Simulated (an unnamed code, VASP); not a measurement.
Two plane-wave programs on VWC2

File INCAR:

```
SYSTEM = VWC2
ALGO = Normal ; EDIFF = 1E-6
EDIFFG = -0.01 ; ENCUT = 600
GGA = PS ; IBRION = 2
ISIF = 3 ; ISMEAR = -1
ISPIN = 2 ; IVDW = 13
LASPH = .True. ; LCHARG = .False.
LMAXMIX = 4 ; LORBIT = 11
LREAL = .False. ; LWAVE = .False.
MAGMOM = 0 2 0 0 ; NELM = 150
NSW = 60 ; PREC = Accurate
SIGMA = 0.05
```

KPOINTS

```
k-points
0
Gamma
  10 10 10
  0 0 0
```

The input POSCAR:

```
VWC2
1.0
    1.5170411163      0.8758640969      4.9338931930
   -1.5170411163      0.8758640969      4.9338931930
    0.0000000000     -1.7517281937      4.9338931930
W V C
1 1 2
Direct
    0.0000000000      0.0000000000      0.0000000000
    0.5000000000      0.5000000000      0.5000000000
    0.2464940000      0.2464940000      0.2464940000
    0.7535060000      0.7535060000      0.7535060000
```

input.yaml

```yaml
crystal:
  lattice:
    - [1.5170411163, 0.8758640969, 4.933893193]
    - [-1.5170411163, 0.8758640969, 4.933893193]
    - [0.0, -1.7517281937, 4.933893193]
  atoms:
    - { symbol: W, position: [0.0, 0.0, 0.0] }
    - { symbol: V, position: [0.5, 0.5, 0.5], spin: 2.0 }
    - { symbol: C, position: [0.246494, 0.246494, 0.246494] }
    - { symbol: C, position: [0.753506, 0.753506, 0.753506] }
hamiltonian:
  xc: pbesol
  pseudopotentials: { kind: paw }
  dispersion: d4
magnetization:
  spin_polarized: true
kpoints:
  mp_grid: { grid: [10, 10, 10] }
scf:
  occupations: { method: fermi_dirac, width: 0.05 }
output:
  forces: true
  stress: true
  eigenvalues: true
relax:
  f_tol: 0.01
  max_steps: 40
  cell: { stress_tol: 0.05 }
```

Alike in both runs: task relaxation of cell and atoms; functional PBEsol; dispersion D4; k mesh 10 × 10 × 10; occupations fermi-dirac, width 0.05 eV; collinear spin.

```csv
,VASP,unnamed code
version,VASP 6.6.1,unnamed code
potentials or method,"VASP PAW PBE potentials, release 64 (W_sv, V_sv, C)",unnamed-code PAW
plane-wave cutoff (eV),600,420
valence electrons in the cell,35,35
```

|  | VASP | unnamed code | unnamed code less VASP |
| --- | --- | --- | --- |
| gap on the k mesh at the Fermi level, each at its own relaxed structure (eV) | none | none | - |
| net moment per atom (μB) | 0.00 | 0.00 | 0.000 |
| relaxed volume (Å³/atom) | 9.44 | 9.42 | -0.018 |
| relaxed length of the cell vector where the two differ most in proportion (Å) | 5.160 | 5.155 | -0.0045 |

VASP's potentials were made for PBE, not for PBEsol. A gap of «none» marks a metal or a gap that the smearing closes.

Spin-orbit coupling is off throughout. Noted on the unnamed code's run: the plane-wave basis is chosen anew once the cell has moved, so the energies of steps on either side of that aren't comparable.

How long it took:

- unnamed code: 42 s of wall time on 2 threads of an AMD EPYC 7R13 (Zen 3), started by `dft run input.yaml --threads 2 --pin off --max-ram 5632MiB --backend cpu --events-out ev --progress --plain --runs-dir out`.

Each time is that of a single run on a shared host, so it is rough. The unnamed code's time covers its whole relaxation, of 8 steps. The unnamed code was a development build. These times show the scale of the cost.
